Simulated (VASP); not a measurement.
Input of a VASP 6.6.1 run:

Contents of POSCAR:

```
SnO2
1.0
    4.5914140000      0.0000000000      0.0000000000
    0.0000000000      4.5914140000      0.0000000000
    0.0000000000      0.0000000000      3.3109220000
Sn O
2 4
Direct
    0.0000000000      0.0000000000      0.0000000000
    0.5000000000      0.5000000000      0.5000000000
    0.3075530000      0.3075530000      0.0000000000
    0.6924470000      0.6924470000      0.0000000000
    0.1924470000      0.8075530000      0.5000000000
    0.8075530000      0.1924470000      0.5000000000
```

INCAR.step1

```
PREC = Accurate
ENCUT = 580
ISMEAR = -1
SIGMA = 0.05
LREAL = False
LASPH = True
NELM = 120
NBANDS = 35
GGA = PE
ALGO = Normal
EDIFF = 1E-5
LWAVE = True
LCHARG = False
GGA_COMPAT = False
```

Contents of INCAR.step2:

```
PREC = Accurate
ENCUT = 580
EDIFF = 1E-6
ISMEAR = -1
SIGMA = 0.05
LREAL = False
LASPH = True
NELM = 120
ALGO = Normal
ISIF = 2
LWAVE = False
LCHARG = False
METAGGA = R2SCAN
LMIXTAU = True
NBANDS = 35
ISTART = 1
GGA_COMPAT = False
```

Contents of KPOINTS:

```
regular mesh
0
Gamma
  4 4 2
```

Potentials or basis: VASP PAW PBE potentials, release 64 (Sn_d, O).

Run with:

```bash
$ cat potpaw_PBE.64/Sn_d/POTCAR potpaw_PBE.64/O/POTCAR > POTCAR
$ cp INCAR.step1 INCAR
$ mpirun -np 1 vasp_std > vasp.out
$ cp INCAR.step2 INCAR
$ mpirun -np 1 vasp_std > vasp.out
```

Question: Estimate the largest force.

Answer: 0.212 eV/Å.

Question: Predict the band gap on the k mesh.

Answer: 2.07 eV.

Question: Estimate the pressure.

Answer: 8.3 GPa.

Stress tensor (GPa, compression positive):
```
10.76  0.00  0.00
 0.00 10.76  0.00
 0.00  0.00  3.42
```

Caveat: the k points lie up to 0.95 Å⁻¹ apart; the PAW data sets were made with another functional, which shifts forces and pressure a little; spin-orbit coupling is left out, which moves the levels of the heavy elements.

Cost: the r2SCAN single point behind this (6 atoms in its input) needed 2.1 min (wall time) on one MPI rank of Intel Xeon 8481C. The host was shared with other jobs, which can slow a run.
